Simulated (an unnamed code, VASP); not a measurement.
**Two plane-wave programs on Sr**

File INCAR:

```
SYSTEM = Sr
ALGO = Normal
EDIFF = 1E-6
ENCUT = 500
GGA = CA
GGA_COMPAT = .FALSE.
ISIF = 2
ISMEAR = 0
LASPH = .TRUE.
LCHARG = .FALSE.
LREAL = .FALSE.
LWAVE = .FALSE.
NBANDS = 11
NELM = 120
PREC = Accurate
SIGMA = 0.3
```

File KPOINTS:

```
k-points
0
G
  9 9 9
  0 0 0
```

File POSCAR:

```
Sr
1.0
    0.0000000000      2.9028949114      2.9028949114
    2.9028949114      0.0000000000      2.9028949114
    2.9028949114      2.9028949114      0.0000000000
Sr
1
Direct
    0.0000000000      0.0000000000      0.0000000000
```

Input for the unnamed code:

```yaml
crystal:
  lattice:
    - [0.0, 2.9028949114, 2.9028949114]
    - [2.9028949114, 0.0, 2.9028949114]
    - [2.9028949114, 2.9028949114, 0.0]
  atoms:
    - { symbol: Sr, position: [0.0, 0.0, 0.0] }
hamiltonian:
  xc: lda
  pseudopotentials:
    kind: paw
    paw:
      Sr: "pseudopotentials/Sr.paw"
basis:
  ecutwfc: 420
  fft_grid_basis: typed
kpoints:
  mp_grid: { grid: [9, 9, 9], shift: [0, 0, 0] }
magnetization:
  spin_polarized: false
scf:
  occupations: { method: gaussian, width: 0.3 }
  lower_state_search: "off"
output:
  stress: true
  write_density: true
  write_potential: true
  elf: true
  volumetric_format: npy
```

Alike in both runs: task single point; functional LDA; k mesh 9 × 9 × 9; occupations gaussian, width 0.3 eV; no spin polarisation.

```csv
,VASP,unnamed code
version,VASP 6.6.1,unnamed code
potentials or method,"VASP PAW LDA potentials, release 64 (Sr_sv), cutoff 500 eV","plane waves (420 eV) with PAW, scalar-relativistic"
valence electrons in the cell,10,10
```

|  | VASP | unnamed code | unnamed code less VASP |
| --- | --- | --- | --- |
| pressure (GPa) | 0.0 | 0.0 | +0.01 |

LDA's correlation is that of Perdew and Zunger in VASP and of Perdew and Wang (1992) in the unnamed code.

Time and hardware:

- unnamed code: 0.9 s of wall time on 2 threads of an Arm Neoverse V1, started by `dft run input.yaml --threads 2 --pin off --max-ram 5120MiB --backend cpu --events-out ev --progress --plain --runs-dir out`.

Each time is that of a single run on a shared host, so it is rough. A run may also have computed things that aren't shown. The unnamed code was a development build.
